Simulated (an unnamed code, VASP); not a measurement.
## Sn2Bi2Te: VASP beside the unnamed code

```
Sn Bi Te
1.0
     4.33950    0.00000    0.00000
    -2.16975    3.75812    0.00000
     0.00000    0.00000   10.06025
Sn Bi Te
2 2 1
Direct
  0.33333 0.66667 0.19529
  0.66667 0.33333 0.80471
  0.33333 0.66667 0.60290
  0.66667 0.33333 0.39710
  0.00000 0.00000 0.00000
```

Change from the starting cell: species swapped into the TbAl2Ge2 type (P-3m1, No. 164).

Alike in both runs: task relaxation of cell and atoms; functional PBE; k mesh 12 × 12 × 4; occupations gaussian, width 0.1 eV; no spin polarisation.

```csv
,VASP,unnamed code
version,VASP 6.6.1,unnamed code
potentials or method,"VASP PAW PBE potentials, release 64 (Sn_d, Bi_d, Te)","scalar-relativistic, plane waves, PAW"
plane-wave cutoff (eV),600,420
valence electrons in the cell,64,74
```

|  | VASP | unnamed code | unnamed code less VASP |
| --- | --- | --- | --- |
| gap on the k mesh at the Fermi level, each at its own relaxed structure (eV) | none | none | - |
| relaxed volume (Å³/atom) | 33.00 | 33.00 | -0.002 |
| relaxed length of the cell vector where the two differ most in proportion (Å) | 10.016 | 10.015 | -0.0009 |

A gap of «none» marks a metal or a gap that the smearing closes. VASP's potentials hold 64 valence electrons a cell and the unnamed code's 74, so a difference there can come from the potentials and not from the codes.

Spin-orbit coupling is off throughout.

Run times:

|  | VASP | unnamed code |
| --- | --- | --- |
| wall time | not given | 48 s |
| run on | 1 core | 1 thread |
| processor | Intel Xeon 6975P-C (Granite Rapids) | AMD EPYC 9R45 (Zen 5) |
| launch command | `mpirun -np 1 vasp_std > vasp.out` | `dft run input.yaml --threads 1 --pin off --max-ram 2560MiB --backend cpu --events-out ev --progress --plain --runs-dir out` |

Each time is that of a single run on a host shared with other jobs, which can slow it. The unnamed code's time covers its whole relaxation, of 5 steps. The unnamed code was a development build. These times show the scale of the cost.
